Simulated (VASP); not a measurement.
# Li2SiPbS4 in VASP: single point with PBEsol

Aim: the single point of Li2SiPbS4 with PBEsol.

Everything below comes from runs of VASP 6.6.1. Logs are shortened: lines on timing, memory, paths and dates and some standing lists are left out, and cuts for length are marked.

### Step 1. The cell of the first run

The cell holds a slab with vacuum, 8 atoms: a = 6.057 Å, b = 5.988 Å, c = 15.206 Å, α = 90.00°, β = 90.00°, γ = 101.29°.

### Step 2. Single point, PBEsol

INCAR reads:

```
SYSTEM = Li2SiPbS4
PREC = Accurate
ENCUT = 650
EDIFF = 1E-6
ISMEAR = -1
SIGMA = 0.1
LREAL = .False.
LASPH = .True.
NELM = 120
ALGO = Normal
ISIF = 2
LWAVE = .False.
LCHARG = .False.
GGA = PS
NBANDS = 34
GGA_COMPAT = .False.
NELMDL = -8
```

KPOINTS reads:

```
Automatic mesh
0
Gamma
  3 3 1
  0.5 0 0
```

POSCAR reads:

```
Li2SiPbS4
1.0
    6.0574830000      0.0000000000      0.0000000000
   -1.1720560000      5.8726260000      0.0000000000
    0.0000000000      0.0000000000     15.2059400000
Li Pb Si S
2 1 1 4
Direct
    0.5985440000      0.0772890000      0.1023580000
    0.0870220000      0.5945760000      0.1055610000
    0.1361750000      0.1286240000      0.2542850000
    0.5812650000      0.6100250000      0.2540430000
    0.2503950000      0.2509290000      0.0613590000
    0.2667260000      0.6406580000      0.2499550000
    0.7530100000      0.7625220000      0.1366960000
    0.6488630000      0.2606910000      0.2474800000
```

Potentials or basis: VASP PAW PBE potentials, release 64 (Li_sv, Pb_d, Si, S).

Command:

```bash
cat potpaw_PBE.64/Li_sv/POTCAR potpaw_PBE.64/Pb_d/POTCAR potpaw_PBE.64/Si/POTCAR potpaw_PBE.64/S/POTCAR > POTCAR
mpirun -np 1 vasp_std > vasp.out
```

OUTCAR:

```text
SYSTEM = Li2SiPbS4
   PREC = Accurate
   ENCUT = 650
   EDIFF = 1E-6
   ISMEAR = -1
   LREAL = .False.
   LASPH = .True.
   NELM = 120
   ISIF = 2
   GGA = PS
   NELMDL = -8

 ion  position               nearest neighbor table
   1  0.599  0.077  0.102-   7 2.32   8 2.46   5 2.60
   2  0.087  0.595  0.106-   6 2.44   7 2.48   5 2.54
   3  0.136  0.129  0.254-   6 3.01   8 3.05   5 3.07   6 3.17   8 3.20   7 3.38   4 3.54
   4  0.581  0.610  0.254-   6 1.95   7 2.17   8 2.21   3 3.54
   5  0.250  0.251  0.061-   2 2.54   1 2.60   3 3.07
   6  0.267  0.641  0.250-   4 1.95   2 2.44   3 3.01   3 3.17
   7  0.753  0.763  0.137-   4 2.17   1 2.32   2 2.48   3 3.38
   8  0.649  0.261  0.247-   4 2.21   1 2.46   3 3.05   3 3.20

  Warning from LATTYP: Monoclinic adjustment (A1->A3, A2->A1, A3->A2)!
  LATTYP: Found a simple monoclinic cell.
 ALAT       =     5.9884431535
 B/A-ratio  =     2.5392142181
 C/A-ratio  =     1.0115288473
 COS(beta)  =    -0.1957196503

  Lattice vectors:

 A1 = (  -1.1720560000,   5.8726260000,   0.0000000000)
 A2 = (   0.0000000000,   0.0000000000,  15.2059400000)
 A3 = (   6.0574830000,   0.0000000000,   0.0000000000)

Analysis of symmetry for initial positions (statically):
=====================================================================
 Subroutine PRICEL returns:
 Original cell was already a primitive cell.

 Routine SETGRP: Setting up the symmetry group for a
 simple monoclinic supercell.

 Subroutine GETGRP returns: Found  1 space group operations
 (whereof  1 operations were pure point group operations)
 out of a pool of  4 trial point group operations.

The static configuration has the point symmetry C_1 .

Analysis of symmetry for dynamics (positions and initial velocities):
=====================================================================
 Subroutine PRICEL returns:
 Original cell was already a primitive cell.

 Routine SETGRP: Setting up the symmetry group for a
 simple monoclinic supercell.

 Subroutine GETGRP returns: Found  1 space group operations
 (whereof  1 operations were pure point group operations)
 out of a pool of  4 trial point group operations.

The dynamic configuration has the point symmetry C_1 .

 Subroutine INISYM returns: Found  1 space group operations
 (whereof  1 operations are pure point group operations),
 and found     1 'primitive' translations

----------------------------------------------------------------------------------------

[... 89 lines left out ...]
   NFREE  =      0    steps in history (QN), initial steepest desc. (CG)
   ISIF   =      2    stress and relaxation
   ISYM   =      2    0-nonsym 1-usesym 2-fastsym
   POTIM  = 0.5000    time-step for ionic-motion
   TEBEG  =    0.0;   TEEND  =   0.0 temperature during run
   PSTRESS=    0.0 pullay stress
   NELECT =      48.0000    total number of electrons
   NUPDOWN=      -1.0000    fix difference up-down
   EMIN   =  10.00;   EMAX   =-10.00  energy-range for DOS
   EFERMI =   0.00;   METHOD = LEGACY
   ISMEAR =    -1;   SIGMA  =   0.10  broadening in eV -4-tet -1-fermi 0-gaus
   EFERMI_NEDOS =   21; number of points for ismear=-14 and -15
   IALGO  =     38    algorithm
   IMIX   =      4    mixing-type and parameters
     AMIX     =   0.40;   BMIX     =  1.00
     AMIX_MAG =   1.60;   BMIX_MAG =  1.00
  volume/ion in A,a.u.               =      67.62       456.29
  Fermi-wavevector in a.u.,A,eV,Ry     =   0.730201  1.379880  7.254545  0.533194
  Thomas-Fermi vector in A             =   1.822113
   LORBIT       =      0    0 simple, 1 ext, 2 COOP (PROOUT), +10 PAW based schemes
   GGA     = PS    functional components
   LHFCALC =     F    Hartree Fock is set to
   AEXX    =    0.0000 exact exchange contribution
   IVDW    =     0    specifies the selected vdW correction
   LEPSILON=     F    determine dielectric tensor
   LRPA    =     F    only Hartree local field effects (RPA)
 non-spin polarized calculation
  energy-cutoff  :      650.00
  volume of cell :      540.93
 maximum number of plane-waves:     20377
   NGX = 25   NGY = 25   NGZ = 63

 number of electron      48.0000000 magnetization

 Free energy of the ion-electron system (eV)
  ---------------------------------------------------
  ext. energy  EPLUGINS =         0.00000000
  ---------------------------------------------------
  free energy    TOTEN  =       -34.28454850 eV

  energy without entropy =      -34.20448061  energy(sigma->0) =      -34.24451455

 E-fermi :  -2.1428     XC(G=0):  -3.6846

 val. band max:       -2.3996323837   @ k =   0.1667   0.0000   0.0000
 cond. band min:      -1.9524779320   @ k =   0.5000   0.3333   0.0000
 fundamental gap:      0.4471544517
 Fermi energy:        -2.1427752368

 k-point     1 :       0.1667    0.0000    0.0000
  band No.  band energies     occupation
      1     -47.2661      2.00000
      2     -47.0360      2.00000
      3     -19.1848      2.00000
      4     -19.1646      2.00000
      5     -19.1029      2.00000
      6     -19.0802      2.00000
[... 174 lines left out ...]
     33       2.9053      0.00000
     34       3.2966      0.00000

------------------------ aborting loop because EDIFF is reached ----------------------------------------

  FORCE on cell =-STRESS in cart. coord.  units (eV):
  Direction    XX          YY          ZZ          XY          YZ          ZX
  --------------------------------------------------------------------------------------
  -------------------------------------------------------------------------------------
  Total       -0.2751775     -5.2816680     -5.7651589      2.1056307      0.6496026      1.5515265
  in kB       -0.8150527    -15.6438578    -17.0759175      6.2367017      1.9240685      4.5954915
  external PRESSURE =     -11.1782760 kB  Pullay stress =       0.0000000 kB

 VOLUME and BASIS-vectors are now :
 -----------------------------------------------------------------------------
  energy-cutoff  :      650.00
  volume of cell :      540.93
      direct lattice vectors                 reciprocal lattice vectors
     6.057483000  0.000000000  0.000000000     0.165085069  0.032947602  0.000000000
    -1.172056000  5.872626000  0.000000000     0.000000000  0.170281574  0.000000000
     0.000000000  0.000000000 15.205940000     0.000000000  0.000000000  0.065763774

 POSITION                                       TOTAL-FORCE (eV/Angst)
 -----------------------------------------------------------------------------------
      3.53508      0.45389      1.55645        -0.524433      0.517091     -0.242381
     -0.16974      3.49172      1.60515         0.162235     -0.317742     -0.292906
      0.67412      0.75536      3.86664         0.247951      0.309719     -1.691020
      2.80602      3.58245      3.86296         3.428099     -1.285189     -2.376975
      1.22266      1.47361      0.93302        -0.307265     -0.403264      1.562600
      0.86480      3.76234      3.80080        -2.658407      0.185044      0.876183
      3.66763      4.47801      2.07859         0.233100     -0.031152      1.226776
      3.62493      1.53094      3.76317        -0.581280      1.025494      0.937722
 -----------------------------------------------------------------------------------
    total drift:                               -0.000353      0.000082     -0.000513

  FREE ENERGIE OF THE ION-ELECTRON SYSTEM (eV)
  ---------------------------------------------------
  free  energy   TOTEN  =       -34.2845484996 eV

  energy  without entropy=      -34.2044806060  energy(sigma->0) =      -34.24451455
```

OSZICAR:

```text
N       E                     dE             d eps       ncg     rms          rms(c)
DAV:   1     0.428955130361E+03    0.42896E+03   -0.19478E+04   340   0.130E+03
DAV:   2     0.361408183961E+02   -0.39281E+03   -0.37487E+03   460   0.280E+02
DAV:   3    -0.290265855113E+02   -0.65167E+02   -0.64281E+02   414   0.121E+02
[... 20 lines left out ...]
DAV:  24    -0.342845267569E+02   -0.63171E-04   -0.29100E-06   344   0.566E-03    0.255E-03
DAV:  25    -0.342845423871E+02   -0.15630E-04   -0.58109E-07   312   0.304E-03    0.143E-03
DAV:  26    -0.342845464660E+02   -0.40789E-05   -0.19536E-07   296   0.235E-03    0.678E-04
DAV:  27    -0.342845481175E+02   -0.16515E-05   -0.12025E-07   304   0.150E-03    0.269E-04
DAV:  28    -0.342845484996E+02   -0.38208E-06   -0.50542E-08   296   0.129E-03
   1 F= -.34284548E+02 E0= -.34244515E+02  d E =-.800679E-01
```

stdout:

```text
POSCAR found type information on POSCAR LiPbSiS
 POSCAR found :  4 types and       8 ions
 scaLAPACK will be used
 -----------------------------------------------------------------------------
|                                                                             |
|                                                                             |
|     You enforced a specific xc type in the INCAR file but a different       |
|     I HOPE YOU KNOW WHAT YOU ARE DOING!                                     |
|                                                                             |
 -----------------------------------------------------------------------------

 LDA part: xc-table for (Slater+PW92), standard interpolation
 POSCAR, INCAR and KPOINTS ok, starting setup
 FFT: planning ... GRIDC
 FFT: planning ... GRID_SOFT
 FFT: planning ... GRID
 WAVECAR not read
 entering main loop
```

Wall time 4.5 min (1 thread of Intel Xeon 8481C, shared host); peak memory 0.75 GiB.

Results:

- Free energy: -34.2845 eV
- Largest force: 4.365 eV/Å
- Band gap on the k mesh: 0.45 eV (least direct gap 0.47 eV)

Forces in eV/Å, atoms in the order of the input:
```
Li  -0.524  0.517 -0.242
Li   0.162 -0.318 -0.293
Pb   0.248  0.310 -1.691
Si   3.428 -1.285 -2.377
S   -0.307 -0.403  1.563
S   -2.658  0.185  0.876
S    0.233 -0.031  1.227
S   -0.581  1.025  0.938
```

Caveat: there is no dipole correction, which matters where the two faces differ; the PAW data sets were made with another functional, which shifts forces and pressure a little; spin-orbit coupling is left out, which moves the levels of the heavy elements.
